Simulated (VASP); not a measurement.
# SnS2 (P-3m1) in VASP: a series of runs

Runs on SnS2. Level: PBEsol. Tasks: single point.

Everything below comes from runs of VASP 6.6.1. Logs are shortened: lines on timing, memory, paths and dates and some standing lists are left out, and cuts for length are marked.

## (1) The cell of the first run

The structure is trigonal, space group P-3m1 (No. 164). Conventional cell: a = 3.513 Å, b = 3.513 Å, c = 5.665 Å, α = 90.00°, β = 90.00°, γ = 120.00°. Within 3.3 Å of Sn (site symmetry -3m) lie 6 S at 2.47 Å. S (site symmetry 3m) has 3 Sn at 2.47 Å within 3.3 Å.

## (2) Single point, PBEsol

INCAR reads:

```
PREC = Accurate ; ENCUT = 500
EDIFF = 1E-6 ; ISMEAR = 0
SIGMA = 0.01 ; LREAL = F
LASPH = T ; NELM = 120
ALGO = Normal ; ISIF = 2
LWAVE = F ; LCHARG = T
GGA = PS ; LELF = T
LVHAR = T ; NBANDS = 20
GGA_COMPAT = F
```

KPOINTS reads:

```
Automatic mesh
0
Gamma
  6 6 4
```

POSCAR reads:

```
SnS2
1.0
    3.5134158706      0.0000000000      0.0000000000
   -1.7567079353      3.0427073938      0.0000000000
    0.0000000000      0.0000000000      5.6654917089
Sn S
1 2
Direct
    0.0000000000      0.0000000000      0.0000000000
    0.3333333333      0.6666666667      0.2500000000
    0.6666666667      0.3333333333      0.7500000000
```

Potentials or basis: VASP PAW PBE potentials, release 64 (Sn_d, S).

Run with:

```
cat potpaw_PBE.64/Sn_d/POTCAR potpaw_PBE.64/S/POTCAR > POTCAR
mpirun -np 1 vasp_std > vasp.out
```

OUTCAR:

```text
PREC = Accurate
   ENCUT = 500
   EDIFF = 1E-6
   ISMEAR = 0
   LREAL = F
   LASPH = T
   NELM = 120
   ISIF = 2
   GGA = PS

 ion  position               nearest neighbor table
   1  0.000  0.000  0.000-   2 2.47   3 2.47   3 2.47   2 2.47   3 2.47   2 2.47
   2  0.333  0.667  0.250-   1 2.47   1 2.47   1 2.47
   3  0.667  0.333  0.750-   1 2.47   1 2.47   1 2.47

  LATTYP: Found a hexagonal cell.
 ALAT       =     3.5134158706
 C/A-ratio  =     1.6125309151

  Lattice vectors:

 A1 = (   3.5134158706,   0.0000000000,   0.0000000000)
 A2 = (  -1.7567079353,   3.0427073938,   0.0000000000)
 A3 = (   0.0000000000,   0.0000000000,   5.6654917089)

Analysis of symmetry for initial positions (statically):
=====================================================================
 Subroutine PRICEL returns:
 Original cell was already a primitive cell.

 Routine SETGRP: Setting up the symmetry group for a
 hexagonal supercell.

 Subroutine GETGRP returns: Found 12 space group operations
 (whereof 12 operations were pure point group operations)
 out of a pool of 24 trial point group operations.

The static configuration has the point symmetry D_3d.

Analysis of symmetry for dynamics (positions and initial velocities):
=====================================================================
 Subroutine PRICEL returns:
 Original cell was already a primitive cell.

 Routine SETGRP: Setting up the symmetry group for a
 hexagonal supercell.

 Subroutine GETGRP returns: Found 12 space group operations
 (whereof 12 operations were pure point group operations)
 out of a pool of 24 trial point group operations.

The dynamic configuration has the point symmetry D_3d.

 Subroutine INISYM returns: Found 12 space group operations
 (whereof 12 operations are pure point group operations),
 and found     1 'primitive' translations

----------------------------------------------------------------------------------------

                                     Primitive cell

  volume of cell :      60.5658

  direct lattice vectors                    reciprocal lattice vectors
     3.513415871  0.000000000  0.000000000     0.284623294  0.164327336  0.000000000
    -1.756707935  3.042707394  0.000000000     0.000000000  0.328654672  0.000000000
     0.000000000  0.000000000  5.665491709     0.000000000  0.000000000  0.176507186

  length of vectors
     3.513415871  3.513415867  5.665491709     0.328654671  0.328654672  0.176507186

  position of ions in fractional coordinates (direct lattice)
     0.000000000  0.000000000  0.000000000
     0.333333333  0.666666667  0.250000000
     0.666666667  0.333333333  0.750000000

  ion indices of the primitive-cell ions
   primitive index   ion index
                 1           1
                 2           2
                 3           3

----------------------------------------------------------------------------------------

 KPOINTS: Automatic mesh

Automatic generation of k-mesh.
 Grid dimensions read from file:
 generate k-points for:    6    6    4

 Generating k-lattice:

  Cartesian coordinates                     Fractional coordinates (reciprocal lattice)
     0.047437216  0.027387889  0.000000000     0.166666667  0.000000000  0.000000000
     0.000000000  0.054775779  0.000000000     0.000000000  0.166666667  0.000000000
     0.000000000  0.000000000  0.044126797     0.000000000  0.000000000  0.250000000

  Length of vectors
     0.054775779  0.054775779  0.044126797

  Shift w.r.t. Gamma in fractional coordinates (k-lattice)
     0.000000000  0.000000000  0.000000000

 Subroutine IBZKPT returns following result:
 ===========================================

 Found     24 irreducible k-points:

 Following reciprocal coordinates:
            Coordinates               Weight
  0.000000  0.000000  0.000000      1.000000
  0.166667  0.000000  0.000000      6.000000
  0.333333 -0.000000  0.000000      6.000000
  0.500000  0.000000  0.000000      3.000000
  0.166667  0.166667  0.000000      6.000000
  0.333333  0.166667  0.000000     12.000000
[... 16 lines left out ...]
  0.333333  0.166667  0.500000     12.000000
  0.333333  0.333333  0.500000      2.000000
   k-points           NKPTS =     24   k-points in BZ     NKDIM =     24   number of bands    NBANDS=     20
   number of dos      NEDOS =    301   number of ions     NIONS =      3
   total plane-waves  NPLWV =  32928
   dimension x,y,z NGX =    28 NGY =   28 NGZ =   42
   dimension x,y,z NGXF=    56 NGYF=   56 NGZF=   84
   ions per type =               1   2
   NGX,Y,Z   is equivalent  to a cutoff of  13.25, 13.25, 12.32 a.u.
   NGXF,Y,Z  is equivalent  to a cutoff of  26.50, 26.50, 24.65 a.u.
 SYSTEM =  unknown system
   PREC   = accura    normal or accurate (medium, high low for compatibility)
   ISTART =      0    job   : 0-new  1-cont  2-samecut
   ICHARG =      2    charge: 1-file 2-atom 10-const
   ISPIN  =      1    spin polarized calculation?
   LNONCOLLINEAR =      F non collinear calculations
   LSORBIT =      F    spin-orbit coupling
   LASPH  =      T    aspherical Exc in radial PAW
   ENCUT  =  500.0 eV  36.75 Ry    6.06 a.u.   6.41  6.41 10.33*2*pi/ulx,y,z
   NELM   =    120;   NELMIN=  2; NELMDL= -5     # of ELM steps
   EDIFF  = 0.1E-05   stopping-criterion for ELM
   LREAL  =      F    real-space projection
   EDIFFG = 0.1E-04   stopping-criterion for IOM
   NSW    =      0    number of steps for IOM
   IBRION =     -1    ionic relax: 0-MD 1-quasi-New 2-CG
   NFREE  =      0    steps in history (QN), initial steepest desc. (CG)
   ISIF   =      2    stress and relaxation
   ISYM   =      2    0-nonsym 1-usesym 2-fastsym
   POTIM  = 0.5000    time-step for ionic-motion
   TEBEG  =    0.0;   TEEND  =   0.0 temperature during run
   PSTRESS=    0.0 pullay stress
   NELECT =      26.0000    total number of electrons
   NUPDOWN=      -1.0000    fix difference up-down
   EMIN   =  10.00;   EMAX   =-10.00  energy-range for DOS
   EFERMI =   0.00;   METHOD = LEGACY
   ISMEAR =     0;   SIGMA  =   0.01  broadening in eV -4-tet -1-fermi 0-gaus
   EFERMI_NEDOS =   21; number of points for ismear=-14 and -15
   IALGO  =     38    algorithm
   IMIX   =      4    mixing-type and parameters
     AMIX     =   0.40;   BMIX     =  1.00
     AMIX_MAG =   1.60;   BMIX_MAG =  1.00
  volume/ion in A,a.u.               =      20.19       136.24
  Fermi-wavevector in a.u.,A,eV,Ry     =   1.234971  2.333757 20.750978  1.525154
  Thomas-Fermi vector in A             =   2.369640
   LORBIT       =      0    0 simple, 1 ext, 2 COOP (PROOUT), +10 PAW based schemes
   GGA     = PS    functional components
   LHFCALC =     F    Hartree Fock is set to
   AEXX    =    0.0000 exact exchange contribution
   IVDW    =     0    specifies the selected vdW correction
   LEPSILON=     F    determine dielectric tensor
   LRPA    =     F    only Hartree local field effects (RPA)
 non-spin polarized calculation
 Gauss-broadening in eV      SIGMA  =   0.01
  energy-cutoff  :      500.00
  volume of cell :       60.57
 maximum number of plane-waves:      1558
 NGX is ok and might be reduce to    28

 number of electron      26.0000001 magnetization

 Free energy of the ion-electron system (eV)
  ---------------------------------------------------
  ext. energy  EPLUGINS =         0.00000000
  ---------------------------------------------------
  free energy    TOTEN  =       -13.99052840 eV

  energy without entropy =      -13.99052840  energy(sigma->0) =      -13.99052840

 E-fermi :   6.1100     XC(G=0): -10.3538

 val. band max:        6.0252426098   @ k =   0.0000   0.0000   0.0000
 cond. band min:       7.5942734062   @ k =   0.5000   0.0000   0.2500
 fundamental gap:      1.5690307964
 Fermi energy:         6.1100384330

 k-point     1 :       0.0000    0.0000    0.0000
  band No.  band energies     occupation
      1     -14.9683      2.00000
      2     -14.9683      2.00000
      3     -14.8980      2.00000
      4     -14.8518      2.00000
      5     -14.8518      2.00000
      6      -8.7611      2.00000
[... 12 lines left out ...]
     19      15.5949      0.00000
     20      15.5949      0.00000

 k-point     2 :       0.1667    0.0000    0.0000
  band No.  band energies     occupation
      1     -14.9988      2.00000
      2     -14.9463      2.00000
      3     -14.8807      2.00000
      4     -14.8648      2.00000
      5     -14.8480      2.00000
      6      -8.4003      2.00000
[... 12 lines left out ...]
     19      14.8911      0.00000
     20      15.7998      0.00000

 k-point     3 :       0.3333   -0.0000    0.0000
  band No.  band energies     occupation
      1     -15.0677      2.00000
      2     -14.9213      2.00000
      3     -14.9016      2.00000
      4     -14.8270      2.00000
      5     -14.8202      2.00000
      6      -7.3869      2.00000
[... 12 lines left out ...]
     19      15.5118      0.00000
     20      16.5648      0.00000

 k-point     4 :       0.5000    0.0000    0.0000
  band No.  band energies     occupation
      1     -15.1033      2.00000
      2     -14.9183      2.00000
      3     -14.9144      2.00000
      4     -14.8043      2.00000
      5     -14.7965      2.00000
      6      -6.3983      2.00000
[... 12 lines left out ...]
     19      16.8442      0.00000
     20      17.1107      0.00000

 k-point     5 :       0.1667    0.1667    0.0000
  band No.  band energies     occupation
      1     -15.0334      2.00000
      2     -14.9418      2.00000
      3     -14.8816      2.00000
      4     -14.8608      2.00000
      5     -14.8213      2.00000
      6      -7.7043      2.00000
[... 12 lines left out ...]
     19      13.3882      0.00000
     20      16.9424      0.00000
[... 353 lines left out ...]
      6      -6.2703      2.00000
[... 12 lines left out ...]
     19      17.0471      0.00000
     20      18.2114      0.00000

 k-point    22 :       0.1667    0.1667    0.5000
  band No.  band energies     occupation
      1     -15.0339      2.00000
      2     -14.9419      2.00000
      3     -14.8818      2.00000
      4     -14.8606      2.00000
      5     -14.8211      2.00000
      6      -7.5157      2.00000
[... 12 lines left out ...]
     19      14.6390      0.00000
     20      15.7124      0.00000

 k-point    23 :       0.3333    0.1667    0.5000
  band No.  band energies     occupation
      1     -15.0682      2.00000
      2     -14.9476      2.00000
      3     -14.8932      2.00000
      4     -14.8295      2.00000
      5     -14.8016      2.00000
      6      -6.3863      2.00000
[... 12 lines left out ...]
     19      15.1654      0.00000
     20      16.3607      0.00000

 k-point    24 :       0.3333    0.3333    0.5000
  band No.  band energies     occupation
      1     -15.0126      2.00000
      2     -15.0126      2.00000
      3     -14.8522      2.00000
      4     -14.8522      2.00000
      5     -14.8131      2.00000
      6      -5.5939      2.00000
[... 12 lines left out ...]
     19      15.5524      0.00000
     20      15.7338      0.00000

------------------------ aborting loop because EDIFF is reached ----------------------------------------

  FORCE on cell =-STRESS in cart. coord.  units (eV):
  Direction    XX          YY          ZZ          XY          YZ          ZX
  --------------------------------------------------------------------------------------
  -------------------------------------------------------------------------------------
  Total        4.9107317      4.9107317      4.5006677      0.0000000      0.0000000      0.0000000
  in kB      129.9060655    129.9060652    119.0584363      0.0000000      0.0000000      0.0000000
  external PRESSURE =     126.2901890 kB  Pullay stress =       0.0000000 kB

 VOLUME and BASIS-vectors are now :
 -----------------------------------------------------------------------------
  energy-cutoff  :      500.00
  volume of cell :       60.57
      direct lattice vectors                 reciprocal lattice vectors
     3.513415871  0.000000000  0.000000000     0.284623294  0.164327336  0.000000000
    -1.756707935  3.042707394  0.000000000     0.000000000  0.328654672  0.000000000
     0.000000000  0.000000000  5.665491709     0.000000000  0.000000000  0.176507186

 POSITION                                       TOTAL-FORCE (eV/Angst)
 -----------------------------------------------------------------------------------
      0.00000      0.00000      0.00000        -0.000000      0.000000      0.000000
     -0.00000      2.02847      1.41637         0.000000     -0.000000      1.322964
      1.75671      1.01424      4.24912         0.000000      0.000000     -1.322964
 -----------------------------------------------------------------------------------
    total drift:                               -0.000000     -0.000000     -0.000000

  FREE ENERGIE OF THE ION-ELECTRON SYSTEM (eV)
  ---------------------------------------------------
  free  energy   TOTEN  =       -13.9905284022 eV

  energy  without entropy=      -13.9905284022  energy(sigma->0) =      -13.99052840
```

Run time: 41 s. Hardware: 1 thread of Intel Xeon 8259CL, shared host; peak memory 0.18 GiB.

Results:

```yaml
Free_energy: -13.9905 eV
Pressure: 12.6 GPa
Largest_force: 1.323 eV/Å
Band_gap_on_the_k_mesh: 1.57 eV (least direct gap 2.11 eV)
```

Forces on the atoms (eV/Å):
```
Sn   0.000  0.000  0.000
S    0.000  0.000  1.323
S    0.000  0.000 -1.323
```

Levels at points of the mesh, in eV from the valence-band top:
| k point | band 11 | band 12 | band 13 | band 14 | band 15 | band 16 |
| --- | --- | --- | --- | --- | --- | --- |
| (0.00, 0.00, 0.00) | -0.41 | -0.41 | 0.00 | 2.63 | 3.61 | 5.58 |
| (0.50, 0.00, 0.00) | -3.00 | -1.32 | -0.33 | 1.83 | 4.46 | 5.71 |
| (0.00, 0.00, 0.50) | -0.87 | -0.25 | -0.25 | 3.77 | 3.79 | 5.26 |
| (0.50, 0.00, 0.50) | -2.05 | -0.92 | -0.76 | 1.69 | 4.58 | 5.39 |

Caveat: the cell stands under pressure; the PAW data sets were made with another functional, which shifts forces and pressure a little; spin-orbit coupling is left out, which moves the levels of the heavy elements.

[end of part 1 of 2]
